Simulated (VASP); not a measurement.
Write the native input for VASP 6.6.1 that does the following.

- Task: single point
- Functional: PBE
- Potentials or basis: VASP PAW PBE potentials, release 64 (Ca_sv)
- Cutoff: 520 eV
- k mesh: 11 × 11 × 11
- Occupations: fermi-dirac, width 0.03 eV
- Spin: no spin polarisation
- Dipole correction: no
- Further INCAR settings: ALGO = Normal; EDIFF = 1e-07; NBANDS = 11

The structure of Ca lies in POSCAR:

```
Ca
1.0
    0.0000000000      2.7894854390      2.7894854390
    2.7894854390      0.0000000000      2.7894854390
    2.7894854390      2.7894854390      0.0000000000
Ca
1
Direct
    0.0000000000      0.0000000000      0.0000000000
```

The input as run:

INCAR

```
ALGO = Normal
EDIFF = 1E-7
ENCUT = 520
GGA = PE
ISIF = 2
ISMEAR = -1
LASPH = T
LCHARG = F
LREAL = F
LWAVE = F
NBANDS = 11
NELM = 80
PREC = Accurate
SIGMA = 0.03
```

KPOINTS

```
k-points
0
Gamma
  11 11 11
```

Potentials or basis: VASP PAW PBE potentials, release 64 (Ca_sv).

Launch:

```console
$ cat potpaw_PBE.64/Ca_sv/POTCAR > POTCAR
$ mpirun -np 1 vasp_std > vasp.out
```

Results of the run:

```json
{
  "Pressure": "-0.5 GPa",
  "Band gap on the k mesh": "zero (band 5 reaches 2.01 eV, above the bottom of band 6 at 1.71 eV)"
}
```

Run time: 21 s on 1 thread of Intel(R) Xeon(R) Platinum 8259CL CPU @ 2.50GHz (Skylake/Cascade Lake), on a shared host, peak memory 0.18 GiB.
